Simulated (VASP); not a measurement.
Write the native input for VASP 6.6.1 that does the following.

| Property | Result |
| --- | --- |
| Task | single point |
| Functional | LDA |
| Potentials or basis | VASP PAW LDA potentials, release 64 (Zr_sv, Si) |
| Cutoff | 520 eV |
| k mesh | 10 × 10 × 10 |
| Occupations | gaussian, width 0.1 eV |
| Spin | no spin polarisation |
| Dipole correction | no |
| Further INCAR settings | ALGO = Normal; EDIFF = 1e-06; NBANDS = 29 |

The structure of ZrSi2 lies in POSCAR:

```
ZrSi2
1.0
    1.8249632620     -7.2454395716      0.0000000000
    1.8249632620      7.2454395716      0.0000000000
    0.0000000000      0.0000000000      3.6347469524
Zr Si
2 4
Direct
    0.8952282976      0.1047717024      0.2500000000
    0.1047717024      0.8952282976      0.7500000000
    0.5537622276      0.4462377724      0.2500000000
    0.4462377724      0.5537622276      0.7500000000
    0.2502144829      0.7497855171      0.2500000000
    0.7497855171      0.2502144829      0.7500000000
```

These files were run (other wordings do the same):

INCAR

```
SYSTEM = ZrSi2
  PREC = Accurate
  ENCUT = 520
  EDIFF = 1E-6
  ISMEAR = 0
  SIGMA = 0.1
  LREAL = .FALSE.
  LASPH = .TRUE.
  NELM = 100
  ALGO = Normal
  ISIF = 2
  LWAVE = .FALSE.
  LCHARG = .FALSE.
  GGA = CA
  NBANDS = 29
```

KPOINTS

```
regular mesh
0
G
  10 10 10
  0 0 0
```

Potentials or basis: VASP PAW LDA potentials, release 64 (Zr_sv, Si).

Run with:

```sh
$ cat potpaw_LDA.64/Zr_sv/POTCAR potpaw_LDA.64/Si/POTCAR > POTCAR
$ mpirun -np 1 vasp_std > vasp.out
```

Results of the run:

The pressure is 0.2 GPa and the largest force is 0.008 eV/Å. The band gap on the k mesh is zero (bands 20 and 21 overlap by 1.01 eV).

It took 10 min on 1 thread of Intel(R) Xeon(R) Platinum 8488C (Sapphire Rapids), with other jobs on the host, peak memory 0.53 GiB.
